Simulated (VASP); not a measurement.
A run of VASP 6.6.1 is set up as follows.

POSCAR

```
HfO2
1.0
    0.0000000000      2.5291823181      2.5291823181
    2.5291823181      0.0000000000      2.5291823181
    2.5291823181      2.5291823181      0.0000000000
Hf O
1 2
Direct
    0.0000000000      0.0000000000      0.0000000000
    0.2500000000      0.2500000000      0.2500000000
    0.7500000000      0.7500000000      0.7500000000
```

The input INCAR.step1:

```
SYSTEM = HfO2
PREC = Accurate
ENCUT = 660
ISMEAR = 1
SIGMA = 0.001
LREAL = .False.
LASPH = .True.
NELM = 120
NBANDS = 18
GGA = PE
ALGO = Normal
EDIFF = 1E-5
LWAVE = .True.
LCHARG = .False.
GGA_COMPAT = .False.
```

File INCAR.step2:

```
SYSTEM = HfO2
PREC = Accurate
ENCUT = 660
EDIFF = 1E-6
ISMEAR = 1
SIGMA = 0.001
LREAL = .False.
LASPH = .True.
NELM = 120
ALGO = Normal
ISIF = 2
LWAVE = .False.
LCHARG = .True.
METAGGA = R2SCAN
LMIXTAU = .True.
LELF = .True.
LVHAR = .True.
NBANDS = 18
ISTART = 1
GGA_COMPAT = .False.
```

KPOINTS

```
regular mesh
0
Gamma
  6 6 6
  0 0 0
```

Potentials or basis: VASP PAW PBE potentials, release 64 (Hf_pv, O).

Run with:

```bash
$ cat potpaw_PBE.64/Hf_pv/POTCAR potpaw_PBE.64/O/POTCAR > POTCAR
$ cp INCAR.step1 INCAR
$ mpirun -np 1 vasp_std > vasp.out
$ cp INCAR.step2 INCAR
$ mpirun -np 1 vasp_std > vasp.out
```

Question: Estimate the pressure.

Answer: -4.3 GPa.

Question: Predict the band gap on the k mesh.

Answer: 4.32 eV.

Caveat: the cell stands under tension; the PAW data sets were made with another functional, which shifts forces and pressure a little; spin-orbit coupling is left out, which moves the levels of the heavy elements. A k mesh can miss the band edges.

Timing: the r2SCAN single point behind this (3 atoms in its input) needed 77 s of wall time on one MPI rank of Intel Xeon 8481C. The host was shared with other jobs.
